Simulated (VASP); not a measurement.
## Ru: relaxation of shape and atoms at fixed volume with PBE

The system is Ru.

```xyz
2
Lattice="2.6351 0.0000 0.0000 -1.3175 2.2821 0.0000 0.0000 0.0000 4.1663" Properties=species:S:1:pos:R:3 pbc="T T T"
Ru    0.0000    1.5214    1.0416
Ru    1.3175    0.7607    3.1247
```

```yaml
Program: VASP 6.6.1
Task: relaxation of shape and atoms at fixed volume
Functional: PBE
Potentials_or_basis: VASP PAW PBE potentials, release 64 (Ru_pv)
Cutoff: 500 eV
k_mesh: 24 × 24 × 14
Occupations: gaussian, width 0.03 eV
Spin: no spin polarisation
Dipole_correction: no
Further_INCAR_settings: ALGO = Normal; EDIFF = 1e-07; IBRION = 2; EDIFFG = -0.01; NSW = 50; ISIF = 4
```

The energy gained by relaxing is 0.0 meV/atom. The ionic steps are 3 and the pressure after relaxing is 37.0 GPa. The band gap on the k mesh is zero (bands 14 and 15 overlap by 3.62 eV).

Final structure:
```
CELL_PARAMETERS angstrom
2.63383 0.00000 0.00000
-1.31692 2.28097 0.00000
0.00000 0.00000 4.17026
ATOMIC_POSITIONS crystal
Ru 0.33333 0.66667 0.25000
Ru 0.66667 0.33333 0.75000
```

Levels at points of the mesh, in eV from the Fermi level:
```
           k point  band 10  band 11  band 12  band 13  band 14  band 15  band 16  band 17  band 18
(0.00, 0.00, 0.00)    -2.95    -2.75    -2.17    -2.17    -1.57    -1.57     1.32     1.32     1.39
(0.50, 0.00, 0.00)    -3.41    -2.31    -1.93    -1.70     1.63     2.10     2.18     4.53     6.74
(0.00, 0.00, 0.50)    -3.13    -3.13    -3.13    -2.98    -2.98     0.62     0.62     0.62     0.62
(0.50, 0.00, 0.50)    -5.11    -1.21    -1.21     0.50     0.50     1.91     1.91     3.73     3.73
```

Run time: 5.4 min on 1 thread of Oxide Virtual Turin-like Processor, with other jobs on the host, peak memory 0.25 GiB.
